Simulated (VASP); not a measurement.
# BP (P1) in VASP: single point with PBEsol

Aim: the single point of BP with PBEsol.

Everything below comes from runs of VASP 6.6.1. Logs are shortened: lines on timing, memory, paths and dates and some standing lists are left out, and cuts for length are marked.

**1. The cell of the first run**

The typed cell holds 16 atoms: a = 6.382 Å, b = 6.382 Å, c = 5.295 Å, α = 90.00°, β = 90.00°, γ = 120.00°.

**2. Single point, PBEsol**

INCAR

```
PREC = Accurate ; ENCUT = 520
EDIFF = 1E-6 ; ISMEAR = -1
SIGMA = 0.039 ; LREAL = Auto
LASPH = T ; NELM = 100
ALGO = Normal ; ISIF = 2
LWAVE = F ; LCHARG = T
GGA = PS ; LELF = T
LVHAR = T ; NBANDS = 46
```

KPOINTS

```
Automatic mesh
0
Gamma
  3 3 4
```

POSCAR

```
BP
1.0
    6.3816260704      0.0000000000      0.0000000000
   -3.1908130352      5.5266502944      0.0000000000
    0.0000000000      0.0000000000      5.2953715670
B P
8 8
Direct
    0.1644824691      0.3550886876     -0.0004296205
    0.3178732067      0.1539071507      0.4797782305
    0.1535627133      0.8288604771     -0.0049076821
    0.3483186699      0.6692587377      0.4927380387
    0.6743052777      0.3409269448      0.0180559568
    0.8411146687      0.1851240707      0.5118957123
    0.6659149540      0.8417109374      0.0012909387
    0.8335633392      0.6608176392      0.4762798924
    0.1663650992      0.3403987768      0.3785534168
    0.3421294934      0.1785606013      0.8653876205
    0.1664722427      0.8333326255      0.3669940769
    0.3343718499      0.6710321447      0.8748171760
    0.6569863564      0.3328813842      0.3776137283
    0.8330863819      0.1774735052      0.8714721794
    0.6830793866      0.8457309131      0.3714723273
    0.8194208196      0.6595783713      0.8760068942
```

Potentials or basis: VASP PAW PBE potentials, release 64 (B, P).

Launch:

```bash
$ cat potpaw_PBE.64/B/POTCAR potpaw_PBE.64/P/POTCAR > POTCAR
$ mpirun -np 1 vasp_std > vasp.out
```

OUTCAR:

```text
PREC = Accurate
   ENCUT = 520
   EDIFF = 1E-6
   ISMEAR = -1
   LREAL = Auto
   LASPH = T
   NELM = 100
   ISIF = 2
   GGA = PS

 ion  position               nearest neighbor table
   1  0.164  0.355  1.000-  12 1.87  14 1.95   9 2.01  10 2.08
   2  0.318  0.154  0.480-  11 1.87   9 1.95  13 1.95  10 2.05
   3  0.154  0.829  0.995-  16 1.95  11 1.97  12 1.98  10 2.05
   4  0.348  0.669  0.493-   9 1.92  15 1.96  11 2.03  12 2.03
   5  0.674  0.341  0.018-  13 1.91  16 1.92  14 1.94  10 2.01
   6  0.841  0.185  0.512-  14 1.90   9 1.93  13 1.97  15 2.02
[... 8 lines left out ...]
  15  0.683  0.846  0.371-   8 1.94   4 1.96   7 1.96   6 2.02
  16  0.819  0.660  0.876-   5 1.92   3 1.95   7 1.97   8 2.12

  LATTYP: Found a hexagonal cell.
 ALAT       =     6.3816260704
 C/A-ratio  =     0.8297840564

  Lattice vectors:

 A1 = (   6.3816260704,   0.0000000000,   0.0000000000)
 A2 = (  -3.1908130352,   5.5266502944,   0.0000000000)
 A3 = (   0.0000000000,   0.0000000000,   5.2953715670)

Analysis of symmetry for initial positions (statically):
=====================================================================
 Subroutine PRICEL returns:
 Original cell was already a primitive cell.

 Routine SETGRP: Setting up the symmetry group for a
 hexagonal supercell.

 Subroutine GETGRP returns: Found  1 space group operations
 (whereof  1 operations were pure point group operations)
 out of a pool of 24 trial point group operations.

The static configuration has the point symmetry C_1 .

Analysis of symmetry for dynamics (positions and initial velocities):
=====================================================================
 Subroutine PRICEL returns:
 Original cell was already a primitive cell.

 Routine SETGRP: Setting up the symmetry group for a
 hexagonal supercell.

 Subroutine GETGRP returns: Found  1 space group operations
 (whereof  1 operations were pure point group operations)
 out of a pool of 24 trial point group operations.

The dynamic configuration has the point symmetry C_1 .

 Subroutine INISYM returns: Found  1 space group operations
 (whereof  1 operations are pure point group operations),
 and found     1 'primitive' translations

----------------------------------------------------------------------------------------

                                     Primitive cell

  volume of cell :     186.7625

  direct lattice vectors                    reciprocal lattice vectors
     6.381626070  0.000000000  0.000000000     0.156699874  0.090470714  0.000000000
    -3.190813035  5.526650294  0.000000000     0.000000000  0.180941429  0.000000000
     0.000000000  0.000000000  5.295371567     0.000000000  0.000000000  0.188844161

  length of vectors
     6.381626070  6.381626070  5.295371567     0.180941429  0.180941429  0.188844161

  position of ions in fractional coordinates (direct lattice)
     0.164482469  0.355088688  0.999570379
     0.317873207  0.153907151  0.479778231
     0.153562713  0.828860477  0.995092318
     0.348318670  0.669258738  0.492738039
     0.674305278  0.340926945  0.018055957
     0.841114669  0.185124071  0.511895712
[... 8 lines left out ...]
     0.683079387  0.845730913  0.371472327
     0.819420820  0.659578371  0.876006894

  ion indices of the primitive-cell ions
   primitive index   ion index
                 1           1
                 2           2
                 3           3
                 4           4
                 5           5
                 6           6
[... 8 lines left out ...]
                15          15
                16          16

----------------------------------------------------------------------------------------

 KPOINTS: Automatic mesh

Automatic generation of k-mesh.
 Grid dimensions read from file:
 generate k-points for:    3    3    4

 Generating k-lattice:

  Cartesian coordinates                     Fractional coordinates (reciprocal lattice)
     0.052233291  0.030156905  0.000000000     0.333333333 -0.000000000  0.000000000
     0.000000000  0.060313810  0.000000000     0.000000000  0.333333333  0.000000000
     0.000000000  0.000000000  0.047211040     0.000000000  0.000000000  0.250000000

  Length of vectors
     0.060313810  0.060313810  0.047211040

  Shift w.r.t. Gamma in fractional coordinates (k-lattice)
     0.000000000  0.000000000  0.000000000

 Subroutine IBZKPT returns following result:
 ===========================================

 Found     19 irreducible k-points:

 Following reciprocal coordinates:
            Coordinates               Weight
  0.000000  0.000000  0.000000      1.000000
  0.333333  0.000000  0.000000      2.000000
  0.000000  0.333333  0.000000      2.000000
 -0.333333  0.333333  0.000000      2.000000
  0.333333  0.333333  0.000000      2.000000
  0.000000  0.000000  0.250000      2.000000
[... 11 lines left out ...]
 -0.333333  0.333333  0.500000      2.000000
  0.333333  0.333333  0.500000      2.000000
   k-points           NKPTS =     19   k-points in BZ     NKDIM =     19   number of bands    NBANDS=     46
   number of dos      NEDOS =    301   number of ions     NIONS =     16
   total plane-waves  NPLWV =  92160
   dimension x,y,z NGX =    48 NGY =   48 NGZ =   40
   dimension x,y,z NGXF=    96 NGYF=   96 NGZF=   80
   ions per type =               8   8
   NGX,Y,Z   is equivalent  to a cutoff of  12.50, 12.50, 12.56 a.u.
   NGXF,Y,Z  is equivalent  to a cutoff of  25.01, 25.01, 25.12 a.u.
 SYSTEM =  unknown system
   PREC   = accura    normal or accurate (medium, high low for compatibility)
   ISTART =      0    job   : 0-new  1-cont  2-samecut
   ICHARG =      2    charge: 1-file 2-atom 10-const
   ISPIN  =      1    spin polarized calculation?
   LNONCOLLINEAR =      F non collinear calculations
   LSORBIT =      F    spin-orbit coupling
   LASPH  =      T    aspherical Exc in radial PAW
   ENCUT  =  520.0 eV  38.22 Ry    6.18 a.u.  11.87 11.87  9.85*2*pi/ulx,y,z
   NELM   =    100;   NELMIN=  2; NELMDL= -5     # of ELM steps
   EDIFF  = 0.1E-05   stopping-criterion for ELM
   LREAL  =      T    real-space projection
   EDIFFG = 0.1E-04   stopping-criterion for IOM
   NSW    =      0    number of steps for IOM
   IBRION =     -1    ionic relax: 0-MD 1-quasi-New 2-CG
   NFREE  =      0    steps in history (QN), initial steepest desc. (CG)
   ISIF   =      2    stress and relaxation
   ISYM   =      2    0-nonsym 1-usesym 2-fastsym
   POTIM  = 0.5000    time-step for ionic-motion
   TEBEG  =    0.0;   TEEND  =   0.0 temperature during run
   PSTRESS=    0.0 pullay stress
   NELECT =      64.0000    total number of electrons
   NUPDOWN=      -1.0000    fix difference up-down
   EMIN   =  10.00;   EMAX   =-10.00  energy-range for DOS
   EFERMI =   0.00;   METHOD = LEGACY
   ISMEAR =    -1;   SIGMA  =   0.04  broadening in eV -4-tet -1-fermi 0-gaus
   EFERMI_NEDOS =   21; number of points for ismear=-14 and -15
   IALGO  =     38    algorithm
   IMIX   =      4    mixing-type and parameters
     AMIX     =   0.40;   BMIX     =  1.00
     AMIX_MAG =   1.60;   BMIX_MAG =  1.00
  volume/ion in A,a.u.               =      11.67        78.77
  Fermi-wavevector in a.u.,A,eV,Ry     =   1.145614  2.164896 17.856707  1.312431
  Thomas-Fermi vector in A             =   2.282301
   LORBIT       =      0    0 simple, 1 ext, 2 COOP (PROOUT), +10 PAW based schemes
   GGA     = PS    functional components
   LHFCALC =     F    Hartree Fock is set to
   AEXX    =    0.0000 exact exchange contribution
   IVDW    =     0    specifies the selected vdW correction
   LEPSILON=     F    determine dielectric tensor
   LRPA    =     F    only Hartree local field effects (RPA)
 non-spin polarized calculation
  energy-cutoff  :      520.00
  volume of cell :      186.76
 maximum number of plane-waves:      5058
   NGX = 23   NGY = 23   NGZ = 19

 number of electron      64.0000002 magnetization

 Free energy of the ion-electron system (eV)
  ---------------------------------------------------
  ext. energy  EPLUGINS =         0.00000000
  ---------------------------------------------------
  free energy    TOTEN  =      -108.28242605 eV

  energy without entropy =     -108.28242297  energy(sigma->0) =     -108.28242451

 E-fermi :   8.1762     XC(G=0): -11.0454

 val. band max:        7.7990539544   @ k =   0.0000   0.0000   0.0000
 cond. band min:       8.5881118121   @ k =   0.3333   0.3333   0.0000
 fundamental gap:      0.7890578577
 Fermi energy:         8.1761981038

 k-point     1 :       0.0000    0.0000    0.0000
  band No.  band energies     occupation
      1      -8.1340      2.00000
      2      -5.0985      2.00000
      3      -5.0323      2.00000
      4      -4.9220      2.00000
      5      -4.7242      2.00000
      6      -3.6566      2.00000
[... 36 lines left out ...]
     43      11.9289      0.00000
     44      12.0530      0.00000

 k-point     2 :       0.3333    0.0000    0.0000
  band No.  band energies     occupation
      1      -7.6902      2.00000
      2      -6.3927      2.00000
      3      -5.2732      2.00000
      4      -5.1893      2.00000
      5      -4.4530      2.00000
      6      -3.4181      2.00000
[... 36 lines left out ...]
     43      12.5200      0.00000
     44      12.7376      0.00000

 k-point     3 :       0.0000    0.3333    0.0000
  band No.  band energies     occupation
      1      -7.6907      2.00000
      2      -6.3845      2.00000
      3      -5.3173      2.00000
      4      -5.1658      2.00000
      5      -4.4513      2.00000
      6      -3.4256      2.00000
[... 741 lines left out ...]
     43      11.9615      0.00000
     44      12.1946      0.00000

 k-point    19 :       0.3333    0.3333    0.5000
  band No.  band energies     occupation
      1      -6.0131      2.00000
      2      -5.9256      2.00000
      3      -5.8100      2.00000
      4      -5.7615      2.00000
      5      -5.6592      2.00000
      6      -5.3216      2.00000
[... 36 lines left out ...]
     43      12.4919      0.00000
     44      12.5459      0.00000
 [bands above 44 left out]

------------------------ aborting loop because EDIFF is reached ----------------------------------------

  FORCE on cell =-STRESS in cart. coord.  units (eV):
  Direction    XX          YY          ZZ          XY          YZ          ZX
  --------------------------------------------------------------------------------------
  -------------------------------------------------------------------------------------
  Total       -2.1204487      1.0816258     -1.5152368      0.6052648     -0.0835195     -0.1502651
  in kB      -18.1906647      9.2789292    -12.9987417      5.1923771     -0.7164879     -1.2890773
  external PRESSURE =      -7.3034924 kB  Pullay stress =       0.0000000 kB

 VOLUME and BASIS-vectors are now :
 -----------------------------------------------------------------------------
  energy-cutoff  :      520.00
  volume of cell :      186.76
      direct lattice vectors                 reciprocal lattice vectors
     6.381626070  0.000000000  0.000000000     0.156699874  0.090470714  0.000000000
    -3.190813035  5.526650294  0.000000000     0.000000000  0.180941429  0.000000000
     0.000000000  0.000000000  5.295371567     0.000000000  0.000000000  0.188844161

 POSITION                                       TOTAL-FORCE (eV/Angst)
 -----------------------------------------------------------------------------------
     -0.08336      1.96245      5.29310         1.135853     -1.876122      0.156210
      1.53746      0.85059      2.54060         0.269306      1.582875      1.538531
     -1.66476      4.58082      5.26938         0.546989      1.033596     -0.468896
      0.08736      3.69876      2.60923        -0.666980      0.677203      0.656116
      3.21533      1.88418      0.09561        -0.748563     -0.753248     -1.695588
      4.77698      1.02312      2.71068        -0.375690     -0.827228     -1.081752
[... 8 lines left out ...]
      1.66059      4.67406      1.96708        -0.676154      0.027842      0.207532
      3.12465      3.64526      4.63878         0.531427      1.155818     -0.846938
 -----------------------------------------------------------------------------------
    total drift:                               -0.004169     -0.004176      0.006629

  FREE ENERGIE OF THE ION-ELECTRON SYSTEM (eV)
  ---------------------------------------------------
  free  energy   TOTEN  =      -108.2824260453 eV

  energy  without entropy=     -108.2824229734  energy(sigma->0) =     -108.28242451
```

It took 4.1 min on 1 thread of AMD EPYC 7R43 (Zen 3), shared host; peak memory 0.27 GiB.

What came out:

* Free energy: -108.2824 eV
* Pressure: -0.7 GPa
* Largest force: 2.236 eV/Å
* Band gap on the k mesh: 0.79 eV, indirect (least direct gap 0.82 eV)

Forces in eV/Å, atoms in the order of the input:
```
B    1.136 -1.876  0.156
B    0.269  1.583  1.539
B    0.547  1.034 -0.469
B   -0.667  0.677  0.656
B   -0.749 -0.753 -1.696
B   -0.376 -0.827 -1.082
B    0.202  0.060 -0.313
B   -0.439  0.727  2.069
P    0.214 -0.010 -0.930
P   -1.107 -0.858  0.706
P    0.744 -1.306 -0.300
P   -0.572  1.189 -0.605
P    0.487 -0.615 -0.180
P    0.455 -0.206  1.087
P   -0.676  0.028  0.208
P    0.531  1.156 -0.847
```

Levels at points of the mesh, in eV from the valence-band top:
```tsv
k point	band 29	band 30	band 31	band 32	band 33	band 34	band 35	band 36
(0.00, 0.00, 0.00)	-1.89	-0.44	-0.24	0.00	0.82	0.97	1.11	2.47
(0.00, 0.00, 0.50)	-1.72	-1.43	-1.29	-1.05	1.73	1.74	1.85	1.89
```

Caveat: the PAW data sets were made with another functional, which shifts forces and pressure a little. A k mesh can miss the band edges.
